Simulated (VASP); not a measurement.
# AlN (F-43m) in VASP: a series of runs

Runs on AlN. Level: PBE. Tasks: single point, relaxation of cell and atoms.

Everything below comes from runs of VASP 6.6.1. Logs are shortened: lines on timing, memory, paths and dates and some standing lists are left out, and cuts for length are marked.

### Step 1. The cell of the first run

The structure is cubic, space group F-43m (No. 216). The conventional cell has a = 4.403 Å, b = 4.403 Å, c = 4.403 Å, α = 90.00°, β = 90.00°, γ = 90.00°. Within 2.5 Å of Al (site symmetry -43m) lie 4 N at 1.91 Å. Within 2.5 Å of N (site symmetry -43m) lie 4 Al at 1.91 Å.

### Step 2. Single point, PBE

The input, INCAR:

```
PREC = Accurate
ENCUT = 600
EDIFF = 1E-6
ISMEAR = 0
SIGMA = 0.02
LREAL = False
LASPH = True
NELM = 120
ALGO = Normal
ISIF = 2
LWAVE = False
LCHARG = True
GGA = PE
LELF = True
LVHAR = True
NBANDS = 11
GGA_COMPAT = False
```

The input, KPOINTS:

```
Automatic mesh
0
Gamma
  10 10 10
```

The input, POSCAR:

```
AlN
1.0
    0.0000000000      2.2012621095      2.2012621095
    2.2012621095      0.0000000000      2.2012621095
    2.2012621095      2.2012621095      0.0000000000
Al N
1 1
Direct
    0.0000000000      0.0000000000      0.0000000000
    0.2500000000      0.2500000000      0.2500000000
```

Potentials or basis: VASP PAW PBE potentials, release 64 (Al, N).

Started as:

```bash
$ cat potpaw_PBE.64/Al/POTCAR potpaw_PBE.64/N/POTCAR > POTCAR
$ mpirun -np 1 vasp_std > vasp.out
```

OUTCAR:

```text
PREC = Accurate
   ENCUT = 600
   EDIFF = 1E-6
   ISMEAR = 0
   LREAL = False
   LASPH = True
   NELM = 120
   ISIF = 2
   GGA = PE

 ion  position               nearest neighbor table
   1  0.000  0.000  0.000-   2 1.91   2 1.91   2 1.91   2 1.91
   2  0.250  0.250  0.250-   1 1.91   1 1.91   1 1.91   1 1.91

  LATTYP: Found a face centered cubic cell.
 ALAT       =     4.4025242190

  Lattice vectors:

 A1 = (   0.0000000000,   2.2012621095,   2.2012621095)
 A2 = (   2.2012621095,   0.0000000000,   2.2012621095)
 A3 = (   2.2012621095,   2.2012621095,   0.0000000000)

Analysis of symmetry for initial positions (statically):
=====================================================================
 Subroutine PRICEL returns:
 Original cell was already a primitive cell.

 Routine SETGRP: Setting up the symmetry group for a
 face centered cubic supercell.

 Subroutine GETGRP returns: Found 24 space group operations
 (whereof 24 operations were pure point group operations)
 out of a pool of 48 trial point group operations.

The static configuration has the point symmetry T_d .

Analysis of symmetry for dynamics (positions and initial velocities):
=====================================================================
 Subroutine PRICEL returns:
 Original cell was already a primitive cell.

 Routine SETGRP: Setting up the symmetry group for a
 face centered cubic supercell.

 Subroutine GETGRP returns: Found 24 space group operations
 (whereof 24 operations were pure point group operations)
 out of a pool of 48 trial point group operations.

The dynamic configuration has the point symmetry T_d .

 Subroutine INISYM returns: Found 24 space group operations
 (whereof 24 operations are pure point group operations),
 and found     1 'primitive' translations

----------------------------------------------------------------------------------------

                                     Primitive cell

  volume of cell :      21.3327

  direct lattice vectors                    reciprocal lattice vectors
     0.000000000  2.201262110  2.201262110    -0.227142419  0.227142419  0.227142419
     2.201262110  0.000000000  2.201262110     0.227142419 -0.227142419  0.227142419
     2.201262110  2.201262110  0.000000000     0.227142419  0.227142419 -0.227142419

  length of vectors
     3.113054730  3.113054730  3.113054730     0.393422210  0.393422210  0.393422210

  position of ions in fractional coordinates (direct lattice)
     0.000000000  0.000000000  0.000000000
     0.250000000  0.250000000  0.250000000

  ion indices of the primitive-cell ions
   primitive index   ion index
                 1           1
                 2           2

----------------------------------------------------------------------------------------

 KPOINTS: Automatic mesh

Automatic generation of k-mesh.
 Grid dimensions read from file:
 generate k-points for:   10   10   10

 Generating k-lattice:

  Cartesian coordinates                     Fractional coordinates (reciprocal lattice)
    -0.022714242  0.022714242  0.022714242     0.100000000  0.000000000  0.000000000
     0.022714242 -0.022714242  0.022714242     0.000000000  0.100000000  0.000000000
     0.022714242  0.022714242 -0.022714242     0.000000000  0.000000000  0.100000000

  Length of vectors
     0.039342221  0.039342221  0.039342221

  Shift w.r.t. Gamma in fractional coordinates (k-lattice)
     0.000000000  0.000000000  0.000000000

 Subroutine IBZKPT returns following result:
 ===========================================

 Found     47 irreducible k-points:

 Following reciprocal coordinates:
            Coordinates               Weight
  0.000000  0.000000  0.000000      1.000000
  0.100000  0.000000  0.000000      8.000000
  0.200000  0.000000  0.000000      8.000000
  0.300000  0.000000  0.000000      8.000000
  0.400000  0.000000  0.000000      8.000000
  0.500000  0.000000  0.000000      4.000000
[... 16 lines left out ...]
  0.300000  0.300000  0.000000      6.000000
  0.400000  0.300000  0.000000     24.000000
 [... further k-points ...]
   k-points           NKPTS =     47   k-points in BZ     NKDIM =     47   number of bands    NBANDS=     11
   number of dos      NEDOS =    301   number of ions     NIONS =      2
   total plane-waves  NPLWV =  21952
   dimension x,y,z NGX =    28 NGY =   28 NGZ =   28
   dimension x,y,z NGXF=    56 NGYF=   56 NGZF=   56
   ions per type =               1   1
   NGX,Y,Z   is equivalent  to a cutoff of  14.95, 14.95, 14.95 a.u.
   NGXF,Y,Z  is equivalent  to a cutoff of  29.91, 29.91, 29.91 a.u.
 SYSTEM =  unknown system
   PREC   = accura    normal or accurate (medium, high low for compatibility)
   ISTART =      0    job   : 0-new  1-cont  2-samecut
   ICHARG =      2    charge: 1-file 2-atom 10-const
   ISPIN  =      1    spin polarized calculation?
   LNONCOLLINEAR =      F non collinear calculations
   LSORBIT =      F    spin-orbit coupling
   LASPH  =      T    aspherical Exc in radial PAW
   ENCUT  =  600.0 eV  44.10 Ry    6.64 a.u.   6.22  6.22  6.22*2*pi/ulx,y,z
   NELM   =    120;   NELMIN=  2; NELMDL= -5     # of ELM steps
   EDIFF  = 0.1E-05   stopping-criterion for ELM
   LREAL  =      F    real-space projection
   EDIFFG = 0.1E-04   stopping-criterion for IOM
   NSW    =      0    number of steps for IOM
   IBRION =     -1    ionic relax: 0-MD 1-quasi-New 2-CG
   NFREE  =      0    steps in history (QN), initial steepest desc. (CG)
   ISIF   =      2    stress and relaxation
   ISYM   =      2    0-nonsym 1-usesym 2-fastsym
   POTIM  = 0.5000    time-step for ionic-motion
   TEBEG  =    0.0;   TEEND  =   0.0 temperature during run
   PSTRESS=    0.0 pullay stress
   NELECT =       8.0000    total number of electrons
   NUPDOWN=      -1.0000    fix difference up-down
   EMIN   =  10.00;   EMAX   =-10.00  energy-range for DOS
   EFERMI =   0.00;   METHOD = LEGACY
   ISMEAR =     0;   SIGMA  =   0.02  broadening in eV -4-tet -1-fermi 0-gaus
   EFERMI_NEDOS =   21; number of points for ismear=-14 and -15
   IALGO  =     38    algorithm
   IMIX   =      4    mixing-type and parameters
     AMIX     =   0.40;   BMIX     =  1.00
     AMIX_MAG =   1.60;   BMIX_MAG =  1.00
  volume/ion in A,a.u.               =      10.67        71.98
  Fermi-wavevector in a.u.,A,eV,Ry     =   1.180565  2.230944 18.962884  1.393733
  Thomas-Fermi vector in A             =   2.316855
   LORBIT       =      0    0 simple, 1 ext, 2 COOP (PROOUT), +10 PAW based schemes
   GGA     = PE    functional components
   LHFCALC =     F    Hartree Fock is set to
   AEXX    =    0.0000 exact exchange contribution
   IVDW    =     0    specifies the selected vdW correction
   LEPSILON=     F    determine dielectric tensor
   LRPA    =     F    only Hartree local field effects (RPA)
 non-spin polarized calculation
 Gauss-broadening in eV      SIGMA  =   0.02
  energy-cutoff  :      600.00
  volume of cell :       21.33
 maximum number of plane-waves:       728
 NGX is ok and might be reduce to    28

 number of electron       8.0000000 magnetization

 Free energy of the ion-electron system (eV)
  ---------------------------------------------------
  ext. energy  EPLUGINS =         0.00000000
  ---------------------------------------------------
  free energy    TOTEN  =       -14.84893361 eV

  energy without entropy =      -14.84893361  energy(sigma->0) =      -14.84893361

 E-fermi :   5.9343     XC(G=0): -10.8312

 val. band max:        5.7490325301   @ k =   0.0000   0.0000   0.0000
 cond. band min:       9.0543791457   @ k =   0.5000   0.5000   0.0000
 fundamental gap:      3.3053466156
 Fermi energy:         5.9342889952

 k-point     1 :       0.0000    0.0000    0.0000
  band No.  band energies     occupation
      1      -9.0968      2.00000
      2       5.7490      2.00000
      3       5.7490      2.00000
      4       5.7490      2.00000
      5       9.7374      0.00000
      6      18.0771      0.00000
      7      18.0771      0.00000
      8      18.0771      0.00000
      9      23.2490      0.00000
     10      23.2490      0.00000
     11      24.6053      0.00000

 k-point     2 :       0.1000    0.0000    0.0000
  band No.  band energies     occupation
      1      -8.9544      2.00000
      2       4.9380      2.00000
      3       5.6977      2.00000
      4       5.6977      2.00000
      5      10.4046      0.00000
      6      17.6898      0.00000
      7      18.2081      0.00000
      8      18.2081      0.00000
      9      22.0108      0.00000
     10      22.0108      0.00000
     11      23.8277      0.00000

 k-point     3 :       0.2000    0.0000    0.0000
  band No.  band energies     occupation
      1      -8.5499      2.00000
      2       3.3532      2.00000
      3       5.5697      2.00000
      4       5.5697      2.00000
      5      11.5297      0.00000
      6      16.8974      0.00000
      7      18.1574      0.00000
      8      18.1574      0.00000
      9      21.4707      0.00000
     10      21.4707      0.00000
     11      22.9514      0.00000

 k-point     4 :       0.3000    0.0000    0.0000
  band No.  band energies     occupation
      1      -7.9640      2.00000
      2       1.7397      2.00000
      3       5.4230      2.00000
      4       5.4230      2.00000
      5      12.3706      0.00000
      6      16.1583      0.00000
      7      17.5366      0.00000
      8      17.5366      0.00000
      9      22.4818      0.00000
     10      22.4818      0.00000
     11      22.7335      0.00000
[... 239 lines left out ...]
 k-point    22 :      -0.2000    0.2000    0.0000
  band No.  band energies     occupation
      1      -7.7716      2.00000
      2       2.0336      2.00000
      3       4.0844      2.00000
      4       5.4942      2.00000
      5      13.1311      0.00000
      6      15.5274      0.00000
      7      16.9309      0.00000
      8      18.0760      0.00000
      9      20.5270      0.00000
     10      23.8966      0.00000
     11      26.8298      0.00000

 k-point    23 :       0.3000    0.3000    0.0000
  band No.  band energies     occupation
      1      -7.5996      2.00000
      2       2.2648      2.00000
      3       4.5275      2.00000
      4       4.5275      2.00000
      5      11.0027      0.00000
      6      15.2839      0.00000
      7      17.3849      0.00000
      8      19.9827      0.00000
      9      19.9827      0.00000
     10      25.9008      0.00000
     11      29.1187      0.00000

 k-point    24 :       0.4000    0.3000    0.0000
  band No.  band energies     occupation
      1      -7.1536      2.00000
      2       1.6480      2.00000
      3       4.0727      2.00000
      4       4.3658      2.00000
      5      10.6120      0.00000
      6      15.1241      0.00000
      7      17.7243      0.00000
      8      20.0788      0.00000
      9      20.5706      0.00000
     10      26.7917      0.00000
     11      28.9054      0.00000

 [... further k-points ...]

------------------------ aborting loop because EDIFF is reached ----------------------------------------

  FORCE on cell =-STRESS in cart. coord.  units (eV):
  Direction    XX          YY          ZZ          XY          YZ          ZX
  --------------------------------------------------------------------------------------
  -------------------------------------------------------------------------------------
  Total       -0.0431128     -0.0431128     -0.0431128      0.0000000      0.0000000      0.0000000
  in kB       -3.2379619     -3.2379619     -3.2379619      0.0000000      0.0000000      0.0000000
  external PRESSURE =      -3.2379619 kB  Pullay stress =       0.0000000 kB

 VOLUME and BASIS-vectors are now :
 -----------------------------------------------------------------------------
  energy-cutoff  :      600.00
  volume of cell :       21.33
      direct lattice vectors                 reciprocal lattice vectors
     0.000000000  2.201262110  2.201262110    -0.227142419  0.227142419  0.227142419
     2.201262110  0.000000000  2.201262110     0.227142419 -0.227142419  0.227142419
     2.201262110  2.201262110  0.000000000     0.227142419  0.227142419 -0.227142419

 POSITION                                       TOTAL-FORCE (eV/Angst)
 -----------------------------------------------------------------------------------
      0.00000      0.00000      0.00000         0.000000      0.000000      0.000000
      1.10063      1.10063      1.10063        -0.000000     -0.000000     -0.000000
 -----------------------------------------------------------------------------------
    total drift:                                0.000000      0.000000      0.000000

  FREE ENERGIE OF THE ION-ELECTRON SYSTEM (eV)
  ---------------------------------------------------
  free  energy   TOTEN  =       -14.8489336144 eV

  energy  without entropy=      -14.8489336144  energy(sigma->0) =      -14.84893361
```

Wall time 16 s (1 thread of Intel Xeon 8481C, shared host); peak memory 0.15 GiB.

Results:

| Item | Value |
| --- | --- |
| Free energy | -14.8489 eV |
| Pressure | -0.3 GPa |
| Band gap on the k mesh | 3.31 eV (least direct gap 3.99 eV) |

A k mesh can miss the band edges.

### Step 3. Relaxation of cell and atoms, PBE

This run uses another cell than the first one, of 10.50 Å³/atom.

The input, INCAR:

```
PREC = Accurate
ENCUT = 600
EDIFF = 1E-7
ISMEAR = 0
SIGMA = 0.02
LREAL = False
LASPH = True
NELM = 120
ALGO = Normal
ISIF = 3
LWAVE = False
LCHARG = False
GGA = PE
IBRION = 2
NSW = 100
EDIFFG = -0.002
GGA_COMPAT = False
NELMIN = 4
```

KPOINTS is that of step 2.

The input, POSCAR:

```
AlN
1.0
    0.0000000000      2.1900000000      2.1900000000
    2.1900000000      0.0000000000      2.1900000000
    2.1900000000      2.1900000000      0.0000000000
Al N
1 1
Direct
    0.0000000000      0.0000000000      0.0000000000
    0.2500000000      0.2500000000      0.2500000000
```

Potentials or basis: VASP PAW PBE potentials, release 64 (Al, N).

Started as:

```bash
$ cat potpaw_PBE.64/Al/POTCAR potpaw_PBE.64/N/POTCAR > POTCAR
$ mpirun -np 1 vasp_std > vasp.out
```

Run time: 23 s. Hardware: 1 thread of Intel Xeon 8481C, shared host; peak memory 0.16 GiB.

Results (log left out):

```yaml
Free_energy: -14.8486 eV
Relaxed_volume: 10.65 Å³/atom
Relaxed_cell: a = 3.111 Å, b = 3.111 Å, c = 3.111 Å, α = 60.00°, β = 60.00°, γ = 60.00°
Space_group_after_relaxing_to_0.1_Å: F-43m (No. 216)
Energy_gained_by_relaxing: 1.2 meV/atom
Ionic_steps: 3
Pressure_after_relaxing: 0.0 GPa
Band_gap_on_the_k_mesh: 3.31 eV (least direct gap 4.00 eV)
```

The path:
```csv
step,energy change (eV),largest force (eV/Å),pressure (GPa),volume (Å³)
1,0.0000,0.0000,2.76,21.01
2,-0.0006,0.0000,-2.31,21.56
3,-0.0025,0.0000,0.00,21.30
```

Final structure:
```
CELL_PARAMETERS angstrom
0.00000 2.20012 2.20012
2.20012 0.00000 2.20012
2.20012 2.20012 0.00000
ATOMIC_POSITIONS crystal
Al 0.00000 0.00000 0.00000
N 0.25000 0.25000 0.25000
```

Levels at points of the mesh, in eV from the valence-band top:
```tsv
k point	band 2	band 3	band 4	band 5	band 6	band 7
(0.00, 0.00, 0.00)	0.00	0.00	0.00	4.00	12.34	12.34
(0.50, 0.00, 0.00)	-5.76	-0.48	-0.48	7.18	9.71	11.01
(0.50, 0.50, 0.00)	-4.84	-1.75	-1.75	3.31	8.48	13.66
```
